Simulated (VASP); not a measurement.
# Fe (P6_3/mmc) in VASP: notebook, part 2 of 2

VASP 6.6.1. Earlier steps stand in the parts before.

### 4 Single point, PBEsol (strain +0.0100 x Voigt [0, 0, 1, 0, 0, 0])

File INCAR:

```
SYSTEM = Fe
ALGO = Fast ; EDIFF = 1E-6
ENCUT = 520 ; GGA = PS
ISIF = 2 ; ISMEAR = 0
LASPH = .True. ; LCHARG = .False.
LREAL = .False. ; LWAVE = .False.
NBANDS = 15 ; NELM = 80
PREC = Accurate ; SIGMA = 0.15
```

File KPOINTS:

```
k-points
0
Gamma
  24 24 12
  0 0 0
```

File POSCAR:

```
Fe
1.0
    2.4341575853      0.0000000000      0.0000000000
   -1.2170787927      2.1080423057      0.0000000000
    0.0000000000      0.0000000000      3.8803538147
Fe
2
Direct
    0.3333333333      0.6666666667      0.2500000000
    0.6666666667      0.3333333333      0.7500000000
```

Potentials or basis: VASP PAW PBE potentials, release 64 (Fe).

Command:

```console
cat potpaw_PBE.64/Fe/POTCAR > POTCAR
mpirun -np 1 vasp_std > vasp.out
```

OUTCAR:

```text
SYSTEM = Fe
   EDIFF = 1E-6
   ENCUT = 520
   GGA = PS
   ISIF = 2
   ISMEAR = 0
   LASPH = .True.
   LREAL = .False.
   NELM = 80
   PREC = Accurate

 ion  position               nearest neighbor table
   1  0.333  0.667  0.250-   2 2.40   2 2.40   2 2.40   2 2.40   2 2.40   2 2.40
   2  0.667  0.333  0.750-   1 2.40   1 2.40   1 2.40   1 2.40   1 2.40   1 2.40

  LATTYP: Found a hexagonal cell.
 ALAT       =     2.4341575853
 C/A-ratio  =     1.5941259671

  Lattice vectors:

 A1 = (   2.4341575853,   0.0000000000,   0.0000000000)
 A2 = (  -1.2170787927,   2.1080423057,   0.0000000000)
 A3 = (   0.0000000000,   0.0000000000,   3.8803538147)

Analysis of symmetry for initial positions (statically):
=====================================================================
 Subroutine PRICEL returns:
 Original cell was already a primitive cell.

 Routine SETGRP: Setting up the symmetry group for a
 hexagonal supercell.

 Subroutine GETGRP returns: Found 24 space group operations
 (whereof 12 operations were pure point group operations)
 out of a pool of 24 trial point group operations.

The static configuration has the point symmetry D_3d.
 The point group associated with its full space group is D_6h.

Analysis of symmetry for dynamics (positions and initial velocities):
=====================================================================
 Subroutine PRICEL returns:
 Original cell was already a primitive cell.

 Routine SETGRP: Setting up the symmetry group for a
 hexagonal supercell.

 Subroutine GETGRP returns: Found 24 space group operations
 (whereof 12 operations were pure point group operations)
 out of a pool of 24 trial point group operations.

The dynamic configuration has the point symmetry D_3d.
 The point group associated with its full space group is D_6h.

 Subroutine INISYM returns: Found 24 space group operations
 (whereof 12 operations are pure point group operations),
 and found     1 'primitive' translations

----------------------------------------------------------------------------------------

                                     Primitive cell

  volume of cell :      19.9113

  direct lattice vectors                    reciprocal lattice vectors
     2.434157585  0.000000000  0.000000000     0.410819746  0.237186891  0.000000000
    -1.217078793  2.108042306  0.000000000     0.000000000  0.474373781  0.000000000
     0.000000000  0.000000000  3.880353815     0.000000000  0.000000000  0.257708458

  length of vectors
     2.434157585  2.434157585  3.880353815     0.474373781  0.474373781  0.257708458

  position of ions in fractional coordinates (direct lattice)
     0.333333333  0.666666667  0.250000000
     0.666666667  0.333333333  0.750000000

  ion indices of the primitive-cell ions
   primitive index   ion index
                 1           1
                 2           2

----------------------------------------------------------------------------------------

 KPOINTS: k-points

Automatic generation of k-mesh.
 Grid dimensions read from file:
 generate k-points for:   24   24   12

 Generating k-lattice:

  Cartesian coordinates                     Fractional coordinates (reciprocal lattice)
     0.017117489  0.009882787  0.000000000     0.041666667 -0.000000000  0.000000000
     0.000000000  0.019765574  0.000000000     0.000000000  0.041666667  0.000000000
     0.000000000  0.000000000  0.021475705     0.000000000  0.000000000  0.083333333

  Length of vectors
     0.019765574  0.019765574  0.021475705

  Shift w.r.t. Gamma in fractional coordinates (k-lattice)
     0.000000000  0.000000000  0.000000000

 Subroutine IBZKPT returns following result:
 ===========================================

 Found    427 irreducible k-points:

 Following reciprocal coordinates:
            Coordinates               Weight
  0.000000  0.000000  0.000000      1.000000
  0.041667 -0.000000  0.000000      6.000000
  0.083333  0.000000  0.000000      6.000000
  0.125000 -0.000000  0.000000      6.000000
  0.166667 -0.000000  0.000000      6.000000
  0.208333 -0.000000  0.000000      6.000000
[... 16 lines left out ...]
  0.416667  0.041667  0.000000     12.000000
  0.458333  0.041667  0.000000     12.000000
 [... further k-points ...]
   k-points           NKPTS =    427   k-points in BZ     NKDIM =    427   number of bands    NBANDS=     15
   number of dos      NEDOS =    301   number of ions     NIONS =      2
   total plane-waves  NPLWV =   9720
   dimension x,y,z NGX =    18 NGY =   18 NGZ =   30
   dimension x,y,z NGXF=    36 NGYF=   36 NGZF=   60
   ions per type =               2
   NGX,Y,Z   is equivalent  to a cutoff of  12.29, 12.29, 12.85 a.u.
   NGXF,Y,Z  is equivalent  to a cutoff of  24.59, 24.59, 25.71 a.u.
 SYSTEM =  Fe
   PREC   = accura    normal or accurate (medium, high low for compatibility)
   ISTART =      0    job   : 0-new  1-cont  2-samecut
   ICHARG =      2    charge: 1-file 2-atom 10-const
   ISPIN  =      1    spin polarized calculation?
   LNONCOLLINEAR =      F non collinear calculations
   LSORBIT =      F    spin-orbit coupling
   LASPH  =      T    aspherical Exc in radial PAW
   ENCUT  =  520.0 eV  38.22 Ry    6.18 a.u.   4.53  4.53  7.21*2*pi/ulx,y,z
   NELM   =     80;   NELMIN=  2; NELMDL= -5     # of ELM steps
   EDIFF  = 0.1E-05   stopping-criterion for ELM
   LREAL  =      F    real-space projection
   EDIFFG = 0.1E-04   stopping-criterion for IOM
   NSW    =      0    number of steps for IOM
   IBRION =     -1    ionic relax: 0-MD 1-quasi-New 2-CG
   NFREE  =      0    steps in history (QN), initial steepest desc. (CG)
   ISIF   =      2    stress and relaxation
   ISYM   =      2    0-nonsym 1-usesym 2-fastsym
   POTIM  = 0.5000    time-step for ionic-motion
   TEBEG  =    0.0;   TEEND  =   0.0 temperature during run
   PSTRESS=    0.0 pullay stress
   NELECT =      16.0000    total number of electrons
   NUPDOWN=      -1.0000    fix difference up-down
   EMIN   =  10.00;   EMAX   =-10.00  energy-range for DOS
   EFERMI =   0.00;   METHOD = LEGACY
   ISMEAR =     0;   SIGMA  =   0.15  broadening in eV -4-tet -1-fermi 0-gaus
   EFERMI_NEDOS =   21; number of points for ismear=-14 and -15
   IALGO  =     68    algorithm
   IMIX   =      4    mixing-type and parameters
     AMIX     =   0.40;   BMIX     =  1.00
     AMIX_MAG =   1.60;   BMIX_MAG =  1.00
  volume/ion in A,a.u.               =       9.96        67.18
  Fermi-wavevector in a.u.,A,eV,Ry     =   1.522001  2.876166 31.517735  2.316488
  Thomas-Fermi vector in A             =   2.630640
   LORBIT       =      0    0 simple, 1 ext, 2 COOP (PROOUT), +10 PAW based schemes
   GGA     = PS    functional components
   LHFCALC =     F    Hartree Fock is set to
   AEXX    =    0.0000 exact exchange contribution
   IVDW    =     0    specifies the selected vdW correction
   LEPSILON=     F    determine dielectric tensor
   LRPA    =     F    only Hartree local field effects (RPA)
 non-spin polarized calculation
 RMM-DIIS sequential band-by-band and
 Gauss-broadening in eV      SIGMA  =   0.15
  energy-cutoff  :      520.00
  volume of cell :       19.91
 maximum number of plane-waves:       553
   NGX =  9   NGY =  9   NGZ = 15

 number of electron      16.0000012 magnetization

 Free energy of the ion-electron system (eV)
  ---------------------------------------------------
  ext. energy  EPLUGINS =         0.00000000
  ---------------------------------------------------
  free energy    TOTEN  =       -17.87841109 eV

  energy without entropy =      -17.85026860  energy(sigma->0) =      -17.86433984

 E-fermi :   7.0051     XC(G=0): -14.0899

 val. band max:        7.0039983057   @ k =   0.2500   0.0417   0.1667
 cond. band min:       7.0054308822   @ k =   0.2917   0.0833   0.0833
 fundamental gap:      0.0014325765
 Fermi energy:         7.0050692949

 k-point     1 :       0.0000    0.0000    0.0000
  band No.  band energies     occupation
      1      -2.0858      2.00000
      2       1.9058      2.00000
      3       5.2965      2.00000
      4       5.2965      2.00000
      5       5.3674      2.00000
      6       5.7675      2.00000
      7       5.7675      2.00000
      8       6.1730      2.00000
      9       6.1730      2.00000
     10       7.4160      0.00011
     11       7.7456      0.00000
     12       7.7456      0.00000
     13      15.8730      0.00000
     14      29.2001      0.00000
[... 401 lines left out ...]
      2       2.4687      2.00000
      3       2.7089      2.00000
      4       4.8533      2.00000
      5       5.0123      2.00000
      6       5.3907      2.00000
      7       5.8650      2.00000
      8       7.8811      0.00000
      9       8.0574      0.00000
     10       8.0938      0.00000
     11       9.7182      0.00000
     12      12.1847      0.00000
     13      18.3469      0.00000
     14      19.1487      0.00000
     15      22.5042      0.00000

 [... further k-points ...]
[... 5 lines left out ...]
  --------------------------------------------------------------------------------------
  -------------------------------------------------------------------------------------
  Total       -0.4179184     -0.4179184     -0.9245245      0.0000000     -0.0000000      0.0000000
  in kB      -33.6281353    -33.6281353    -74.3925912      0.0000000     -0.0000000      0.0000000
  external PRESSURE =     -47.2162873 kB  Pullay stress =       0.0000000 kB

 VOLUME and BASIS-vectors are now :
 -----------------------------------------------------------------------------
  energy-cutoff  :      520.00
  volume of cell :       19.91
      direct lattice vectors                 reciprocal lattice vectors
     2.434157585  0.000000000  0.000000000     0.410819746  0.237186891  0.000000000
    -1.217078793  2.108042306  0.000000000     0.000000000  0.474373781  0.000000000
     0.000000000  0.000000000  3.880353815     0.000000000  0.000000000  0.257708458

 POSITION                                       TOTAL-FORCE (eV/Angst)
 -----------------------------------------------------------------------------------
     -0.00000      1.40536      0.97009         0.000000      0.000000      0.000000
      1.21708      0.70268      2.91027        -0.000000      0.000000      0.000000
 -----------------------------------------------------------------------------------
    total drift:                                0.000000     -0.000000     -0.000000

  FREE ENERGIE OF THE ION-ELECTRON SYSTEM (eV)
  ---------------------------------------------------
  free  energy   TOTEN  =       -17.8784110901 eV

  energy  without entropy=      -17.8502685974  energy(sigma->0) =      -17.86433984
```

stdout:

```text
POSCAR found type information on POSCAR Fe
 POSCAR found :  1 types and       2 ions
 scaLAPACK will be used
 -----------------------------------------------------------------------------
|                                                                             |
|                                                                             |
|     You enforced a specific xc type in the INCAR file but a different       |
|     I HOPE YOU KNOW WHAT YOU ARE DOING!                                     |
|                                                                             |
 -----------------------------------------------------------------------------

 LDA part: xc-table for (Slater+PW92), standard interpolation
 POSCAR, INCAR and KPOINTS ok, starting setup
 FFT: planning ... GRIDC
 FFT: planning ... GRID_SOFT
 FFT: planning ... GRID
 WAVECAR not read
 entering main loop
```

Run time: 75 s. Hardware: 1 thread of Intel Xeon Platinum 8488C (Sapphire Rapids), shared host; peak memory 0.22 GiB.

What came out:

```yaml
Free_energy: -17.8784 eV
Pressure: -4.7 GPa
Band_gap_on_the_k_mesh: zero (bands 8 and 9 overlap by 1.96 eV)
```

Levels at points of the mesh, in eV from the Fermi level:
| k point | band 6 | band 7 | band 8 | band 9 | band 10 | band 11 |
| --- | --- | --- | --- | --- | --- | --- |
| (0.00, 0.00, 0.00) | -1.24 | -1.24 | -0.83 | -0.83 | 0.41 | 0.74 |
| (0.50, 0.00, 0.00) | -1.61 | -1.14 | 0.88 | 1.10 | 1.10 | 2.77 |
| (0.00, 0.00, 0.50) | -1.82 | -1.82 | -1.82 | 0.33 | 0.33 | 0.33 |
| (0.50, 0.00, 0.50) | -0.65 | 0.11 | 0.11 | 1.02 | 1.02 | 2.53 |

Caveat: the cell differs from its parent crystal (strain +0.0100 x Voigt [0, 0, 1, 0, 0, 0]); the cell stands under tension; the PAW data sets were made with another functional, which shifts forces and pressure a little; the run has no spin polarisation. Spin polarisation is off, so any magnetic state and its effect on volume and gap are missing.

### 5 Summary

```tsv
cell	gap on the mesh (eV)	pressure (GPa)
a = 2.434, b = 2.434, c = 3.688 Å, angles 90.0, 90.0, 120.0°, 2 atoms	none	13.4
a = 2.434, b = 2.434, c = 3.765 Å, angles 90.0, 90.0, 120.0°, 2 atoms	none	5.2
a = 2.434, b = 2.434, c = 3.880 Å, angles 90.0, 90.0, 120.0°, 2 atoms	none	-4.7
```

Alike in all rows: task single point; level PBEsol; potentials or basis VASP PAW PBE potentials, release 64 (Fe); no spin polarisation; k mesh 24 × 24 × 12; cutoff (eV) 520; smearing gaussian 0.15 eV.

Caveats: the PAW data sets were made with another functional, which shifts forces and pressure a little; the run has no spin polarisation; the cell stands under pressure (at least some runs); the cell stands under tension (at least some runs).

Total energies depend on the potentials used, so only differences within one code and one set of settings carry meaning.
